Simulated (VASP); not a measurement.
# Zn36H2CO38 in VASP: single point with revPBE+D3(BJ)

Aim: the single point of Zn36H2CO38 with revPBE+D3(BJ).

Program: VASP 6.6.1. These are calculated values, not measurements. Logs are shortened: lines on timing, memory, paths and dates and some standing lists are left out, and cuts for length are marked.

**1. The cell of the first run**

The cell holds a slab with vacuum, 77 atoms: a = 9.750 Å, b = 10.414 Å, c = 22.067 Å, α = 90.00°, β = 90.00°, γ = 90.00°.

**2. Single point, revPBE+D3(BJ)**

The input, INCAR:

```
PREC = Accurate ; ENCUT = 520
EDIFF = 1E-6 ; ISMEAR = 0
SIGMA = 0.03 ; LREAL = Auto
LASPH = T ; NELM = 120
ALGO = Normal ; ISIF = 2
LWAVE = F ; LCHARG = F
GGA = RE ; IVDW = 12
NBANDS = 377 ; GGA_COMPAT = F
NELMDL = -8 ; NCORE = 4
```

The input, KPOINTS:

```
regular mesh
0
Gamma
  1 1 1
```

The input, POSCAR:

```
Zn36H2CO38
1.0
    9.7500000000      0.0000000000      0.0000000000
    0.0000000000     10.4140000000      0.0000000000
    0.0000000000      0.0000000000     22.0673593120
Zn O C H
36 38 1 2
Direct
    0.1666666700      0.0000000000      0.1132895000
    0.0000000000      0.2500000000      0.1558045100
   -0.0012334300      0.0017715300      0.2425084800
    0.1661074800      0.2548831200      0.2822723500
    0.1592724700      0.0029920300      0.3704860900
    0.0000915300      0.2712972600      0.3989524600
    0.1666666700      0.5000000000      0.1132895000
    0.0000000000      0.7500000000      0.1558045100
   -0.0005651500      0.5041335200      0.2424771700
    0.1689985600      0.7529365100      0.2839927600
    0.1646950200      0.5060009500      0.3730583100
    0.0016878300      0.7696302100      0.4010017200
    0.5000000000      0.0000000000      0.1132895000
    0.3333333300      0.2500000000      0.1558045100
    0.3332604000      0.0038422700      0.2415179300
    0.5005322900      0.2545816800      0.2822184100
    0.5076258800      0.0026917800      0.3702766700
    0.3335009500      0.2769316500      0.3975006800
    0.5000000000      0.5000000000      0.1132895000
    0.3333333300      0.7500000000      0.1558045100
    0.3333383500      0.5030769200      0.2423494000
    0.4979765700      0.7530812800      0.2836539900
    0.5021274500      0.5060811300      0.3728462800
    0.3336513200      0.7395653200      0.4177546100
    0.8333333300      0.0000000000      0.1132895000
    0.6666666700      0.2500000000      0.1558045100
    0.6681669600      0.0018328500      0.2424781200
    0.8334132200      0.2543184000      0.2827569400
    0.8335214700      0.0015691800      0.3759982100
    0.6664321400      0.2710670900      0.3989053700
    0.8333333300      0.5000000000      0.1132895000
    0.6666666700      0.7500000000      0.1558045100
    0.6672638200      0.5039998000      0.2424564900
    0.8333837900      0.7533373000      0.2836513600
    0.8331470400      0.5038487100      0.3747708600
    0.6645918600      0.7695580600      0.4011669000
    0.1666666700      0.1885000000      0.1132895000
    0.0000000000      0.4385000000      0.1558045100
   -0.0000989500      0.1914613500      0.2432007300
    0.1663869000      0.4442754900      0.2844044600
    0.1682470600      0.1924070000      0.3708602900
    0.0005502400      0.4472531200      0.4127497600
    0.1666666700      0.6885000000      0.1132895000
    0.0000000000      0.9385000000      0.1558045100
    0.0006606200      0.6937456500      0.2435728500
    0.1677868900      0.9441340500      0.2844974100
    0.1690579500      0.6965969500      0.3707503700
    0.0015537900      0.9469090000      0.4146366300
    0.5000000000      0.1885000000      0.1132895000
    0.3333333300      0.4385000000      0.1558045100
    0.3332370300      0.1928778100      0.2431967800
    0.5003104900      0.4439646600      0.2842800200
    0.4984113100      0.1921031500      0.3707729800
    0.3334974700      0.4523408900      0.4121527100
    0.5000000000      0.6885000000      0.1132895000
    0.3333333300      0.9385000000      0.1558045100
    0.3332869900      0.6922988600      0.2425339900
    0.4989743400      0.9442380700      0.2842713900
    0.4982241400      0.6963451600      0.3700828800
    0.3334538100      0.9427558000      0.4112798400
    0.8333333300      0.1885000000      0.1132895000
    0.6666666700      0.4385000000      0.1558045100
    0.6669290800      0.1914885800      0.2431851200
    0.8333700800      0.4442604500      0.2849252800
    0.8333797000      0.1920494500      0.3707488400
    0.6659540700      0.4469696300      0.4127400500
    0.8333333300      0.6885000000      0.1132895000
    0.6666666700      0.9385000000      0.1558045100
    0.6664179600      0.6936001800      0.2434314300
    0.8334283400      0.9437735200      0.2859448500
    0.8332354500      0.6944140400      0.3720186200
    0.6653826400      0.9470035900      0.4144929800
    0.3447604500      0.7475916200      0.5035254100
    0.3646168200      0.6493523400      0.5935703400
    0.3536783000      0.6453263200      0.5385739800
    0.3504733200      0.5515346200      0.5138717400
    0.3346067100      0.9600611800      0.4547011300
```

Potentials or basis: VASP PAW PBE potentials, release 64 (Zn, O, C, H).

Run with:

```bash
$ cat potpaw_PBE.64/Zn/POTCAR potpaw_PBE.64/O/POTCAR potpaw_PBE.64/C/POTCAR potpaw_PBE.64/H/POTCAR > POTCAR
$ mpirun -np 4 vasp_gam > vasp.out
```

OUTCAR:

```text
PREC = Accurate
   ENCUT = 520
   EDIFF = 1E-6
   ISMEAR = 0
   LREAL = Auto
   LASPH = T
   NELM = 120
   ISIF = 2
   GGA = RE
   IVDW = 12
   NELMDL = -8
 IVDW          = 12

 ion  position               nearest neighbor table
   1  0.167  0.000  0.113-  37 1.96  56 1.98  44 1.98
   2  0.000  0.250  0.156-  38 1.96  37 1.98  61 1.98  39 2.02
   3  0.999  0.002  0.243-  70 1.97  39 1.98  46 1.98  44 2.02
   4  0.166  0.255  0.282-  39 1.95  51 1.95  40 1.97  41 2.06  18 3.03   6 3.05
   5  0.159  0.003  0.370-  48 1.91  41 1.97  46 2.00  60 2.02  12 2.95
   6  0.000  0.271  0.399-  42 1.86  65 1.93  41 1.94  35 2.97  11 2.98  28 3.04   4 3.05
   7  0.167  0.500  0.113-  43 1.96  50 1.98  38 1.98
   8  0.000  0.750  0.156-  44 1.96  43 1.98  67 1.98  45 2.02
   9  0.999  0.504  0.242-  64 1.97  40 1.97  45 1.97  38 2.03
  10  0.169  0.753  0.284-  57 1.95  45 1.97  46 1.99  47 2.00
  11  0.165  0.506  0.373-  42 1.92  54 1.94  47 1.99  40 2.06  18 2.95   6 2.98
  12  0.002  0.770  0.401-  48 1.87  47 1.92  71 1.93   5 2.95  29 2.97
  13  0.500  0.000  0.113-  49 1.96  56 1.98  68 1.98
  14  0.333  0.250  0.156-  50 1.96  37 1.98  49 1.98  51 2.02
  15  0.333  0.004  0.242-  51 1.97  58 1.97  46 1.97  56 2.01
  16  0.501  0.255  0.282-  63 1.95  51 1.95  52 1.97  53 2.06  18 3.03  30 3.05
  17  0.508  0.003  0.370-  72 1.91  53 1.97  58 1.99  60 2.02  36 2.95
[... 40 lines left out ...]
  58  0.499  0.944  0.284-  15 1.97  27 1.98  22 1.99  17 1.99
  59  0.498  0.696  0.370-  36 1.92  24 1.97  23 1.98  22 2.00
  60  0.333  0.943  0.411-  77 0.98   5 2.02  17 2.02  24 2.12
  61  0.833  0.188  0.113-  25 1.96  26 1.98   2 1.98
  62  0.667  0.438  0.156-  26 1.96  31 1.98  19 1.98  33 2.03
  63  0.667  0.191  0.243-  16 1.95  28 1.96  27 1.98  26 2.02
  64  0.833  0.444  0.285-   9 1.97  33 1.97  28 1.98  35 2.08
  65  0.833  0.192  0.371-   6 1.93  30 1.93  29 1.99  28 2.05
  66  0.666  0.447  0.413-  30 1.86  23 1.92  35 1.93
  67  0.833  0.688  0.113-  31 1.96  32 1.98   8 1.98
  68  0.667  0.938  0.156-  32 1.96  25 1.98  13 1.98  27 2.02
  69  0.666  0.694  0.243-  34 1.96  22 1.97  33 1.97  32 2.02
  70  0.833  0.944  0.286-  27 1.97   3 1.97  34 1.98  29 2.08
  71  0.833  0.694  0.372-  12 1.93  36 1.93  35 1.99  34 2.04
  72  0.665  0.947  0.414-  36 1.87  17 1.91  29 1.93
  73  0.345  0.748  0.504-  75 1.32  24 1.90
  74  0.365  0.649  0.594-  75 1.22
  75  0.354  0.645  0.539-  76 1.12  74 1.22  73 1.32
  76  0.350  0.552  0.514-  75 1.12
  77  0.335  0.960  0.455-  60 0.98

  LATTYP: Found a simple orthorhombic cell.
 ALAT       =     9.7500000000
 B/A-ratio  =     1.0681025641
 C/A-ratio  =     2.2633189038

  Lattice vectors:

 A1 = (   9.7500000000,   0.0000000000,   0.0000000000)
 A2 = (   0.0000000000,  10.4140000000,   0.0000000000)
 A3 = (   0.0000000000,   0.0000000000,  22.0673593120)

Analysis of symmetry for initial positions (statically):
=====================================================================
 Subroutine PRICEL returns:
 Original cell was already a primitive cell.

 Routine SETGRP: Setting up the symmetry group for a
 simple orthorhombic supercell.

 Subroutine GETGRP returns: Found  1 space group operations
 (whereof  1 operations were pure point group operations)
 out of a pool of  8 trial point group operations.

The static configuration has the point symmetry C_1 .

Analysis of symmetry for dynamics (positions and initial velocities):
=====================================================================
 Subroutine PRICEL returns:
 Original cell was already a primitive cell.

 Routine SETGRP: Setting up the symmetry group for a
 simple orthorhombic supercell.

 Subroutine GETGRP returns: Found  1 space group operations
 (whereof  1 operations were pure point group operations)
 out of a pool of  8 trial point group operations.

The dynamic configuration has the point symmetry C_1 .

 Subroutine INISYM returns: Found  1 space group operations
[... 193 lines left out ...]

  Shift w.r.t. Gamma in fractional coordinates (k-lattice)
     0.000000000  0.000000000  0.000000000

 Subroutine IBZKPT returns following result:
 ===========================================

 Found      1 irreducible k-points:

 Following reciprocal coordinates:
            Coordinates               Weight
  0.000000  0.000000  0.000000      1.000000
   k-points           NKPTS =      1   k-points in BZ     NKDIM =      1   number of bands    NBANDS=    377
   number of dos      NEDOS =    301   number of ions     NIONS =     77
   total plane-waves  NPLWV = ******
   dimension x,y,z NGX =    80 NGY =   80 NGZ =  168
   dimension x,y,z NGXF=   160 NGYF=  160 NGZF=  336
   ions per type =              36  38   1   2
   NGX,Y,Z   is equivalent  to a cutoff of  13.64, 12.77, 12.66 a.u.
   NGXF,Y,Z  is equivalent  to a cutoff of  27.28, 25.54, 25.31 a.u.
 SYSTEM =  unknown system
   PREC   = accura    normal or accurate (medium, high low for compatibility)
   ISTART =      0    job   : 0-new  1-cont  2-samecut
   ICHARG =      2    charge: 1-file 2-atom 10-const
   ISPIN  =      1    spin polarized calculation?
   LNONCOLLINEAR =      F non collinear calculations
   LSORBIT =      F    spin-orbit coupling
   LASPH  =      T    aspherical Exc in radial PAW
   ENCUT  =  520.0 eV  38.22 Ry    6.18 a.u.  18.13 19.36 41.03*2*pi/ulx,y,z
   NELM   =    120;   NELMIN=  2; NELMDL= -8     # of ELM steps
   EDIFF  = 0.1E-05   stopping-criterion for ELM
   LREAL  =      T    real-space projection
   EDIFFG = 0.1E-04   stopping-criterion for IOM
   NSW    =      0    number of steps for IOM
   IBRION =     -1    ionic relax: 0-MD 1-quasi-New 2-CG
   NFREE  =      0    steps in history (QN), initial steepest desc. (CG)
   ISIF   =      2    stress and relaxation
   ISYM   =      2    0-nonsym 1-usesym 2-fastsym
   POTIM  = 0.5000    time-step for ionic-motion
   TEBEG  =    0.0;   TEEND  =   0.0 temperature during run
   PSTRESS=    0.0 pullay stress
   NELECT =     666.0000    total number of electrons
   NUPDOWN=      -1.0000    fix difference up-down
   EMIN   =  10.00;   EMAX   =-10.00  energy-range for DOS
   EFERMI =   0.00;   METHOD = LEGACY
   ISMEAR =     0;   SIGMA  =   0.03  broadening in eV -4-tet -1-fermi 0-gaus
   EFERMI_NEDOS =   21; number of points for ismear=-14 and -15
   IALGO  =     38    algorithm
   IMIX   =      4    mixing-type and parameters
     AMIX     =   0.40;   BMIX     =  1.00
     AMIX_MAG =   1.60;   BMIX_MAG =  1.00
  volume/ion in A,a.u.               =      29.10       196.37
  Fermi-wavevector in a.u.,A,eV,Ry     =   1.092552  2.064624 16.240860  1.193670
  Thomas-Fermi vector in A             =   2.228820
   LORBIT       =      0    0 simple, 1 ext, 2 COOP (PROOUT), +10 PAW based schemes
   GGA     = RE    functional components
   LHFCALC =     F    Hartree Fock is set to
   AEXX    =    0.0000 exact exchange contribution
   IVDW    =    12    specifies the selected vdW correction
   LEPSILON=     F    determine dielectric tensor
   LRPA    =     F    only Hartree local field effects (RPA)
 non-spin polarized calculation
 Gauss-broadening in eV      SIGMA  =   0.03
  energy-cutoff  :      520.00
  volume of cell :     2240.64
 maximum number of plane-waves:     30177
 NGX is ok and might be reduce to    80
   NGX = 37   NGY = 39   NGZ = 83

 number of electron     666.0000017 magnetization

 Free energy of the ion-electron system (eV)
  ---------------------------------------------------
  ext. energy  EPLUGINS =         0.00000000
  ---------------------------------------------------
  free energy    TOTEN  =      -315.03879027 eV

  energy without entropy =     -315.03879027  energy(sigma->0) =     -315.03879027

 E-fermi :  -2.4650     XC(G=0):  -4.9383

 val. band max:       -2.6326523647   @ k =   0.0000   0.0000   0.0000
 cond. band min:      -2.0591503417   @ k =   0.0000   0.0000   0.0000
 fundamental gap:      0.5735020230
 Fermi energy:        -2.4649671851

 k-point     1 :       0.0000    0.0000    0.0000
  band No.  band energies     occupation
      1     -23.2352      2.00000
      2     -22.5621      2.00000
      3     -21.2466      2.00000
      4     -21.1069      2.00000
      5     -21.0771      2.00000
      6     -21.0122      2.00000
[... 337 lines left out ...]
    344       0.9601      0.00000
    345       1.0539      0.00000
 [bands above 345 left out]

------------------------ aborting loop because EDIFF is reached ----------------------------------------

 Edisp (eV)  -25.36571

 E6    (eV) :    -8.5455

 E8    (eV) :   -16.8202

  FORCE on cell =-STRESS in cart. coord.  units (eV):
  Direction    XX          YY          ZZ          XY          YZ          ZX
  --------------------------------------------------------------------------------------
  -------------------------------------------------------------------------------------
  Total      22.25616    13.70600     0.77565    -0.02457    -3.34697     0.08013
  in kB      15.91433     9.80051     0.55463    -0.01757    -2.39326     0.05729
  external pressure =        8.76 kB  Pullay stress =        0.00 kB

 VOLUME and BASIS-vectors are now :
 -----------------------------------------------------------------------------
  energy-cutoff  :      520.00
  volume of cell :     2240.64
      direct lattice vectors                 reciprocal lattice vectors
     9.750000000  0.000000000  0.000000000     0.102564103  0.000000000  0.000000000
     0.000000000 10.414000000  0.000000000     0.000000000  0.096024582  0.000000000
     0.000000000  0.000000000 22.067359312     0.000000000  0.000000000  0.045315798

 POSITION                                       TOTAL-FORCE (eV/Angst)
 -----------------------------------------------------------------------------------
      1.62500      0.00000      2.50000        -0.016190      1.104148      0.955912
      0.00000      2.60350      3.43819        -0.005305     -0.815316     -0.576020
      9.73797      0.01845      5.35152        -0.003107     -0.009589     -0.009067
      1.61955      2.65435      6.22901        -0.000148     -0.001587      0.015359
      1.55291      0.03116      8.17565         0.034408     -0.003850     -0.085012
      0.00089      2.82529      8.80383         0.011498     -0.077480      0.049365
[... 69 lines left out ...]
      3.41711      5.74368     11.33979         0.000034      0.011663     -0.006152
      3.26242      9.99808     10.03405         0.000484      0.017963      0.034680
 -----------------------------------------------------------------------------------
    total drift:                               -0.002091      0.029838      0.040182

  FREE ENERGIE OF THE ION-ELECTRON SYSTEM (eV)
  ---------------------------------------------------
  free  energy   TOTEN  =      -340.4045041333 eV

  energy  without entropy=     -340.4045041333  energy(sigma->0) =     -340.40450413
```

Run time: 9.9 min. Hardware: 4 MPI ranks of Intel Xeon Platinum 8375C at 2.90GHz (Ice Lake), shared host; peak memory 0.65 GiB.

What came out:

```
Free energy                : -340.4045 eV
Largest force              : 1.471 eV/Å
Dispersion energy per atom : -0.329 eV
```

Forces in eV/Å, atoms in the order of the input:
```
Zn  -0.016  1.104  0.956
Zn  -0.005 -0.815 -0.576
Zn  -0.003 -0.010 -0.009
Zn   0.000 -0.002  0.015
Zn   0.034 -0.004 -0.085
Zn   0.011 -0.077  0.049
Zn   0.002  1.109  0.967
Zn   0.011 -0.864 -0.538
Zn  -0.005 -0.009 -0.015
Zn  -0.006  0.005  0.001
Zn   0.006  0.000 -0.097
Zn  -0.010 -0.093  0.061
Zn   0.017  1.104  0.957
Zn   0.000 -0.790 -0.620
Zn  -0.003 -0.004 -0.013
Zn   0.004  0.003  0.012
Zn  -0.029 -0.011 -0.084
Zn  -0.001 -0.058  0.048
Zn  -0.001  1.108  0.967
Zn  -0.002 -0.857 -0.620
Zn   0.004 -0.013 -0.007
Zn   0.008 -0.001  0.005
Zn  -0.002  0.004 -0.096
Zn  -0.010 -0.034 -0.064
Zn   0.000  1.106  0.961
Zn   0.006 -0.814 -0.577
Zn   0.003 -0.010 -0.011
Zn  -0.001  0.004  0.011
Zn  -0.004  0.003 -0.106
Zn  -0.006 -0.082  0.053
Zn   0.000  1.098  0.962
Zn  -0.008 -0.861 -0.546
Zn   0.001 -0.007 -0.012
Zn  -0.002  0.001  0.017
Zn   0.004  0.005 -0.115
Zn  -0.001 -0.083  0.068
O    0.005 -0.489  0.029
O   -0.004  0.195 -0.537
O   -0.001  0.001 -0.018
O    0.004  0.016  0.043
O    0.015 -0.062 -0.022
O    0.005  0.126  0.221
O   -0.015 -0.468  0.011
O    0.000  0.211 -0.540
O    0.007  0.012 -0.016
O    0.010  0.002  0.008
O    0.034 -0.003 -0.046
O    0.004  0.123  0.244
O   -0.005 -0.489  0.029
O    0.000  0.178 -0.588
O    0.000  0.003 -0.013
O   -0.006  0.014  0.047
O   -0.018 -0.060 -0.023
O   -0.003  0.119  0.174
O    0.013 -0.468  0.011
O   -0.001  0.205 -0.614
O   -0.007  0.005 -0.024
O   -0.008  0.002  0.015
O   -0.036  0.002 -0.050
O   -0.002  0.027  0.061
O    0.000 -0.486  0.024
O    0.005  0.193 -0.549
O    0.001 -0.002 -0.018
O    0.000  0.015  0.049
O   -0.003 -0.060 -0.034
O   -0.003  0.124  0.223
O    0.004 -0.470  0.030
O    0.002  0.212 -0.550
O   -0.006  0.012 -0.018
O    0.001  0.017  0.052
O    0.002 -0.045 -0.033
O    0.003  0.118  0.237
O   -0.024  0.324 -0.065
O    0.068  0.000  0.787
C   -0.036 -0.338 -0.487
H    0.000  0.012 -0.006
H    0.000  0.018  0.035
```

Levels at points of the mesh, in eV from the Fermi level:
| k point | band 331 | band 332 | band 333 | band 334 | band 335 | band 336 |
| --- | --- | --- | --- | --- | --- | --- |
| (0.00, 0.00, 0.00) | -0.56 | -0.35 | -0.17 | 0.41 | 1.51 | 2.00 |

Caveat: the k points lie up to 0.64 Å⁻¹ apart; the PAW data sets were made with another functional, which shifts forces and pressure a little.
